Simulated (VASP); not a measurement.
# AlN (P6_3mc) in VASP: notebook

The runs below take AlN through single point, with PBEsol.

All numbers are computed with VASP 6.6.1; they aren't measurements. Logs are shortened: lines on timing, memory, paths and dates and some standing lists are left out, and cuts for length are marked.

**1. The cell of the first run**

The structure is hexagonal, space group P6_3mc (No. 186). The conventional cell has a = 3.114 Å, b = 3.114 Å, c = 4.983 Å, α = 90.00°, β = 90.00°, γ = 120.00°. Al (site symmetry 3m) has 4 N at 1.89 to 1.90 Å within 2.5 Å. Within 2.5 Å of N (site symmetry 3m) lie 4 Al at 1.89 to 1.90 Å.

**2. Single point, PBEsol**

Input file INCAR:

```
SYSTEM = AlN
PREC = Accurate
ENCUT = 600
EDIFF = 1E-6
ISMEAR = 0
SIGMA = 0.1
LREAL = .False.
LASPH = .True.
NELM = 120
ALGO = Normal
ISIF = 2
LWAVE = .False.
LCHARG = .True.
GGA = PS
LELF = .True.
LVHAR = .True.
NBANDS = 16
GGA_COMPAT = .False.
```

Input file KPOINTS:

```
Automatic mesh
0
Gamma
  6 6 4
  0 0 0
```

Input file POSCAR:

```
AlN
1.0
    3.1138735468      0.0000000000      0.0000000000
   -1.5569367734      2.6966935957      0.0000000000
    0.0000000000      0.0000000000      4.9831607605
Al N
2 2
Direct
    0.6666666667      0.3333333333      0.4964886595
    0.3333333333      0.6666666667     -0.0035113405
    0.6666666667      0.3333333333      0.8785123405
    0.3333333333      0.6666666667      0.3785123405
```

Potentials or basis: VASP PAW PBE potentials, release 64 (Al, N).

Command:

```bash
> cat potpaw_PBE.64/Al/POTCAR potpaw_PBE.64/N/POTCAR > POTCAR
> mpirun -np 1 vasp_std > vasp.out
```

OUTCAR:

```text
SYSTEM = AlN
   PREC = Accurate
   ENCUT = 600
   EDIFF = 1E-6
   ISMEAR = 0
   LREAL = .False.
   LASPH = .True.
   NELM = 120
   ISIF = 2
   GGA = PS

 ion  position               nearest neighbor table
   1  0.667  0.333  0.496-   4 1.89   4 1.89   4 1.89   3 1.90   2 3.07   2 3.07   2 3.07   2 3.07
                             2 3.07   2 3.07
   2  0.333  0.667  0.996-   3 1.89   3 1.89   3 1.89   4 1.90   1 3.07   1 3.07   1 3.07   1 3.07
                             1 3.07   1 3.07
   3  0.667  0.333  0.879-   2 1.89   2 1.89   2 1.89   1 1.90
   4  0.333  0.667  0.379-   1 1.89   1 1.89   1 1.89   2 1.90

  LATTYP: Found a hexagonal cell.
 ALAT       =     3.1138735468
 C/A-ratio  =     1.6003092886

  Lattice vectors:

 A1 = (   3.1138735468,   0.0000000000,   0.0000000000)
 A2 = (  -1.5569367734,   2.6966935957,   0.0000000000)
 A3 = (   0.0000000000,   0.0000000000,   4.9831607605)

Analysis of symmetry for initial positions (statically):
=====================================================================
 Subroutine PRICEL returns:
 Original cell was already a primitive cell.

 Routine SETGRP: Setting up the symmetry group for a
 hexagonal supercell.

 Subroutine GETGRP returns: Found 12 space group operations
 (whereof  6 operations were pure point group operations)
 out of a pool of 24 trial point group operations.

The static configuration has the point symmetry C_3v.
 The point group associated with its full space group is C_6v.

Analysis of symmetry for dynamics (positions and initial velocities):
=====================================================================
 Subroutine PRICEL returns:
 Original cell was already a primitive cell.

 Routine SETGRP: Setting up the symmetry group for a
 hexagonal supercell.

 Subroutine GETGRP returns: Found 12 space group operations
 (whereof  6 operations were pure point group operations)
 out of a pool of 24 trial point group operations.

The dynamic configuration has the point symmetry C_3v.
 The point group associated with its full space group is C_6v.

 Subroutine INISYM returns: Found 12 space group operations
 (whereof  6 operations are pure point group operations),
 and found     1 'primitive' translations

----------------------------------------------------------------------------------------

                                     Primitive cell

  volume of cell :      41.8444

[... 90 lines left out ...]
   EDIFFG = 0.1E-04   stopping-criterion for IOM
   NSW    =      0    number of steps for IOM
   IBRION =     -1    ionic relax: 0-MD 1-quasi-New 2-CG
   NFREE  =      0    steps in history (QN), initial steepest desc. (CG)
   ISIF   =      2    stress and relaxation
   ISYM   =      2    0-nonsym 1-usesym 2-fastsym
   POTIM  = 0.5000    time-step for ionic-motion
   TEBEG  =    0.0;   TEEND  =   0.0 temperature during run
   PSTRESS=    0.0 pullay stress
   NELECT =      16.0000    total number of electrons
   NUPDOWN=      -1.0000    fix difference up-down
   EMIN   =  10.00;   EMAX   =-10.00  energy-range for DOS
   EFERMI =   0.00;   METHOD = LEGACY
   ISMEAR =     0;   SIGMA  =   0.10  broadening in eV -4-tet -1-fermi 0-gaus
   EFERMI_NEDOS =   21; number of points for ismear=-14 and -15
   IALGO  =     38    algorithm
   IMIX   =      4    mixing-type and parameters
     AMIX     =   0.40;   BMIX     =  1.00
     AMIX_MAG =   1.60;   BMIX_MAG =  1.00
  volume/ion in A,a.u.               =      10.46        70.60
  Fermi-wavevector in a.u.,A,eV,Ry     =   1.188235  2.245439 19.210098  1.411902
  Thomas-Fermi vector in A             =   2.324369
   LORBIT       =      0    0 simple, 1 ext, 2 COOP (PROOUT), +10 PAW based schemes
   GGA     = PS    functional components
   LHFCALC =     F    Hartree Fock is set to
   AEXX    =    0.0000 exact exchange contribution
   IVDW    =     0    specifies the selected vdW correction
   LEPSILON=     F    determine dielectric tensor
   LRPA    =     F    only Hartree local field effects (RPA)
 non-spin polarized calculation
 Gauss-broadening in eV      SIGMA  =   0.10
  energy-cutoff  :      600.00
  volume of cell :       41.84
 maximum number of plane-waves:      1412
 NGX is ok and might be reduce to    28
   NGX = 13   NGY = 13   NGZ = 19

 number of electron      16.0000001 magnetization

 Free energy of the ion-electron system (eV)
  ---------------------------------------------------
  ext. energy  EPLUGINS =         0.00000000
  ---------------------------------------------------
  free energy    TOTEN  =       -31.31432134 eV

  energy without entropy =      -31.31432134  energy(sigma->0) =      -31.31432134

 E-fermi :   6.4636     XC(G=0): -11.0995

 val. band max:        6.0531702516   @ k =   0.0000   0.0000   0.0000
 cond. band min:      10.1630267984   @ k =   0.0000   0.0000   0.0000
 fundamental gap:      4.1098565468
 Fermi energy:         6.4635618517

 k-point     1 :       0.0000    0.0000    0.0000
  band No.  band energies     occupation
      1      -9.1105      2.00000
      2      -6.9301      2.00000
      3       0.0012      2.00000
      4       5.1731      2.00000
      5       5.1731      2.00000
      6       5.8278      2.00000
[... 376 lines left out ...]
      3       1.1732      2.00000
      4       1.1732      2.00000
      5       2.1333      2.00000
      6       2.1333      2.00000
[... 8 lines left out ...]
     15      19.7103      0.00000
     16      19.7103      0.00000

------------------------ aborting loop because EDIFF is reached ----------------------------------------

  FORCE on cell =-STRESS in cart. coord.  units (eV):
  Direction    XX          YY          ZZ          XY          YZ          ZX
  --------------------------------------------------------------------------------------
  -------------------------------------------------------------------------------------
  Total       -0.0518310     -0.0518310     -0.0534984      0.0000000     -0.0000000     -0.0000000
  in kB       -1.9845544     -1.9845544     -2.0483977      0.0000000     -0.0000000     -0.0000000
  external PRESSURE =      -2.0058355 kB  Pullay stress =       0.0000000 kB

 VOLUME and BASIS-vectors are now :
 -----------------------------------------------------------------------------
  energy-cutoff  :      600.00
  volume of cell :       41.84
      direct lattice vectors                 reciprocal lattice vectors
     3.113873547  0.000000000  0.000000000     0.321143420  0.185412240  0.000000000
    -1.556936773  2.696693596  0.000000000     0.000000000  0.370824480  0.000000000
     0.000000000  0.000000000  4.983160760     0.000000000  0.000000000  0.200675846

 POSITION                                       TOTAL-FORCE (eV/Angst)
 -----------------------------------------------------------------------------------
      1.55694      0.89890      2.47408        -0.000000      0.000000     -0.000349
     -0.00000      1.79780      4.96566         0.000000     -0.000000     -0.000349
      1.55694      0.89890      4.37777         0.000000      0.000000      0.000349
     -0.00000      1.79780      1.88619        -0.000000     -0.000000      0.000349
 -----------------------------------------------------------------------------------
    total drift:                               -0.000000      0.000000      0.000385

  FREE ENERGIE OF THE ION-ELECTRON SYSTEM (eV)
  ---------------------------------------------------
  free  energy   TOTEN  =       -31.3143213407 eV

  energy  without entropy=      -31.3143213407  energy(sigma->0) =      -31.31432134
```

OSZICAR:

```text
N       E                     dE             d eps       ncg     rms          rms(c)
DAV:   1     0.455961655370E+02    0.45596E+02   -0.79929E+03   680   0.100E+03
DAV:   2    -0.317907771925E+02   -0.77387E+02   -0.68766E+02   960   0.207E+02
DAV:   3    -0.357367635491E+02   -0.39460E+01   -0.39254E+01   856   0.484E+01
DAV:   4    -0.357616424154E+02   -0.24879E-01   -0.24877E-01   832   0.413E+00
DAV:   5    -0.357619467500E+02   -0.30433E-03   -0.30433E-03   856   0.463E-01    0.117E+01
DAV:   6    -0.313615516335E+02    0.44004E+01   -0.95435E+00   840   0.234E+01    0.414E+00
DAV:   7    -0.313518359722E+02    0.97157E-02   -0.66030E-01   720   0.571E+00    0.287E+00
DAV:   8    -0.313190403503E+02    0.32796E-01   -0.73432E-02   768   0.243E+00    0.579E-01
DAV:   9    -0.313140385284E+02    0.50018E-02   -0.12653E-02   864   0.876E-01    0.248E-01
DAV:  10    -0.313144104900E+02   -0.37196E-03   -0.15330E-03   752   0.256E-01    0.155E-01
DAV:  11    -0.313143219224E+02    0.88568E-04   -0.14791E-04   776   0.928E-02    0.333E-02
DAV:  12    -0.313143213407E+02    0.58170E-06   -0.71729E-06   792   0.227E-02
   1 F= -.31314321E+02 E0= -.31314321E+02  d E =-.189942E-10
```

stdout:

```text
POSCAR found type information on POSCAR AlN
 POSCAR found :  2 types and       4 ions
 scaLAPACK will be used
 -----------------------------------------------------------------------------
|                                                                             |
|                                                                             |
|     You enforced a specific xc type in the INCAR file but a different       |
|     I HOPE YOU KNOW WHAT YOU ARE DOING!                                     |
|                                                                             |
 -----------------------------------------------------------------------------

 LDA part: xc-table for (Slater+PW92), standard interpolation
 POSCAR, INCAR and KPOINTS ok, starting setup
 FFT: planning ... GRIDC
 FFT: planning ... GRID_SOFT
 FFT: planning ... GRID
 WAVECAR not read
 entering main loop
```

Run time: 8.7 s. Hardware: 1 thread of Intel Xeon 6975P-C (Granite Rapids), shared host; peak memory 0.17 GiB.

Results:

```
Free energy            : -31.3143 eV
Pressure               : -0.2 GPa
Band gap on the k mesh : 4.11 eV
```

Caveat: the PAW data sets were made with another functional, which shifts forces and pressure a little.

**3. Single point, PBEsol**

This run uses another cell than the first one, of 15.28 Å³/atom.

Input file INCAR:

```
PREC     = Accurate       # precision mode
ENCUT    = 600            # plane-wave cutoff, eV
EDIFF    = 1E-6           # SCF threshold, eV
ISMEAR   = 0              # smearing method
SIGMA    = 0.1            # smearing width, eV
LREAL    = F              # projectors in reciprocal space
LASPH    = T              # aspherical terms in the spheres
NELM     = 120            # most SCF steps
ALGO     = Normal         # electronic algorithm
ISIF     = 2              # what is computed and relaxed
LWAVE    = F              # write WAVECAR
LCHARG   = F              # write CHGCAR
GGA      = PS             # functional
NBANDS   = 16             # bands
GGA_COMPAT= F
```

Input file KPOINTS:

```
Automatic mesh
0
Gamma
  6 6 4
```

Input file POSCAR:

```
AlN
1.0
    3.5028847857      0.0000000000      0.0000000000
   -1.7514423928      3.0335872109      0.0000000000
    0.0000000000      0.0000000000      5.7507614063
Al N
2 2
Direct
    0.6666666667      0.3333333333      0.5002244459
    0.3333333333      0.6666666667      0.0002244459
    0.6666666667      0.3333333333      0.8747765541
    0.3333333333      0.6666666667      0.3747765541
```

Potentials or basis: VASP PAW PBE potentials, release 64 (Al, N).

Command:

```bash
> cat potpaw_PBE.64/Al/POTCAR potpaw_PBE.64/N/POTCAR > POTCAR
> mpirun -np 1 vasp_std > vasp.out
```

Wall time 10 s (1 thread of Intel Xeon 6975P-C (Granite Rapids), shared host); peak memory 0.18 GiB.

It converged, with:

```
Free energy            : -28.3635 eV
Pressure               : -35.7 GPa
Largest force          : 0.163 eV/Å
Band gap on the k mesh : 1.26 eV
```

Forces in eV/Å, atoms in the order of the input:
```
Al   0.000  0.000 -0.163
Al   0.000  0.000 -0.163
N    0.000  0.000  0.163
N    0.000  0.000  0.163
```

Stress tensor (GPa, compression positive):
```
-34.94   0.00   0.00
  0.00 -34.94   0.00
  0.00   0.00 -37.09
```

Levels at points of the mesh, in eV from the valence-band top:
| k point | band 5 | band 6 | band 7 | band 8 | band 9 | band 10 | band 11 | band 12 |
| --- | --- | --- | --- | --- | --- | --- | --- | --- |
| (0.00, 0.00, 0.00) | -0.49 | -0.06 | 0.00 | 0.00 | 1.26 | 3.93 | 7.69 | 8.72 |
| (0.50, 0.00, 0.00) | -2.52 | -1.41 | -1.27 | -0.46 | 4.59 | 4.62 | 5.29 | 7.37 |
| (0.00, 0.00, 0.50) | -0.25 | -0.25 | -0.25 | -0.25 | 3.60 | 3.60 | 7.48 | 7.48 |
| (0.50, 0.00, 0.50) | -1.07 | -1.07 | -0.98 | -0.98 | 3.88 | 3.88 | 6.80 | 6.80 |

Caveat: the cell stands under tension; the PAW data sets were made with another functional, which shifts forces and pressure a little.

**4. Single point, PBEsol**

Input file INCAR:

```
PREC = Accurate ; ENCUT = 600
EDIFF = 1E-6 ; ISMEAR = 0
SIGMA = 0.02 ; LREAL = False
LASPH = True ; NELM = 120
ALGO = Normal ; ISIF = 2
LWAVE = False ; LCHARG = True
GGA = PS ; LELF = True
LVHAR = True ; NBANDS = 16
GGA_COMPAT = False
```

Input file KPOINTS:

```
regular mesh
0
Gamma
  12 12 6
```

Input file POSCAR:

```
AlN
1.0
    3.1138735468      0.0000000000      0.0000000000
   -1.5569367734      2.6966935957      0.0000000000
    0.0000000000      0.0000000000      4.9831607605
Al N
2 2
Direct
    0.6666666667      0.3333333333      0.4964886595
    0.3333333333      0.6666666667     -0.0035113405
    0.6666666667      0.3333333333      0.8785123405
    0.3333333333      0.6666666667      0.3785123405
```

Command:

```bash
> cat potpaw_PBE.64/Al/POTCAR potpaw_PBE.64/N/POTCAR > POTCAR
> mpirun -np 1 vasp_std > vasp.out
```

Run time: 24 s. Hardware: 1 thread of Intel Xeon 6975P-C (Granite Rapids), shared host; peak memory 0.2 GiB.

Results (log left out):

- Free energy: -31.3157 eV
- Pressure: -0.2 GPa
- Band gap on the k mesh: 4.11 eV

Levels at points of the mesh, in eV from the valence-band top:
| k point | band 5 | band 6 | band 7 | band 8 | band 9 | band 10 | band 11 | band 12 |
| --- | --- | --- | --- | --- | --- | --- | --- | --- |
| (0.00, 0.00, 0.00) | -0.88 | -0.23 | -0.23 | 0.00 | 4.11 | 6.54 | 10.49 | 11.02 |
| (0.50, 0.00, 0.00) | -3.38 | -2.12 | -1.81 | -0.70 | 5.66 | 5.67 | 8.07 | 10.15 |
| (0.00, 0.00, 0.50) | -0.56 | -0.56 | -0.56 | -0.56 | 6.36 | 6.36 | 10.20 | 10.20 |
| (0.50, 0.00, 0.50) | -1.49 | -1.49 | -1.38 | -1.38 | 5.17 | 5.17 | 9.12 | 9.12 |

Caveat: the PAW data sets were made with another functional, which shifts forces and pressure a little.

**5. Summary**

| cell | k mesh | smearing | gap on the mesh (eV) | pressure (GPa) |
| --- | --- | --- | --- | --- |
| a = 3.114, b = 3.114, c = 4.983 Å, angles 90.0, 90.0, 120.0°, 4 atoms, atomic positions A | 6 × 6 × 4 | gaussian 0.1 eV | 4.11 | -0.2 |
| a = 3.503, b = 3.503, c = 5.751 Å, angles 90.0, 90.0, 120.0°, 4 atoms, atomic positions B | 6 × 6 × 4 | gaussian 0.1 eV | 1.26 | -35.7 |
| a = 3.114, b = 3.114, c = 4.983 Å, angles 90.0, 90.0, 120.0°, 4 atoms, atomic positions A | 12 × 12 × 6 | gaussian 0.02 eV | 4.11 | -0.2 |

Alike in all rows: task single point; level PBEsol; potentials or basis VASP PAW PBE potentials, release 64 (Al, N); no spin polarisation; cutoff (eV) 600.

Caveats: the PAW data sets were made with another functional, which shifts forces and pressure a little; the cell stands under tension (at least some runs).

Absolute energies hang on the potentials; compare differences alone.
